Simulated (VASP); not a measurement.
Al, 8 atoms in the cell. The structure is cubic, space group Fm-3m (No. 225). Conventional cell: a = 4.048 Å, b = 4.048 Å, c = 4.048 Å, α = 90.00°, β = 90.00°, γ = 90.00°. Al (site symmetry m-3m) has 12 Al at 2.86 Å within 3.8 Å. 

* Program: VASP 6.6.1
* Task: single point
* Functional: RPBE
* Dispersion: D3(BJ)
* Potentials or basis: VASP PAW PBE potentials, release 64 (Al)
* Cutoff: 500 eV
* k mesh: 10 × 10 × 10
* Occupations: gaussian, width 0.15 eV
* Spin: no spin polarisation
* Dipole correction: no
* Further INCAR settings: ALGO = Normal; EDIFF = 1e-06; NBANDS = 22

Potentials or basis: VASP PAW PBE potentials, release 64 (Al).

Run with:

```console
$ cat potpaw_PBE.64/Al/POTCAR > POTCAR
$ mpirun -np 1 vasp_std > vasp.out
```

Hardware: 1 thread of Intel Xeon 8481C, with other jobs on the host.

Q: Estimate the wall time of this run.

A: Run time: 4 min on 1 thread of Intel Xeon 8481C, on a shared host, peak memory 0.29 GiB. Counts: scf iterations 12, k points 47.
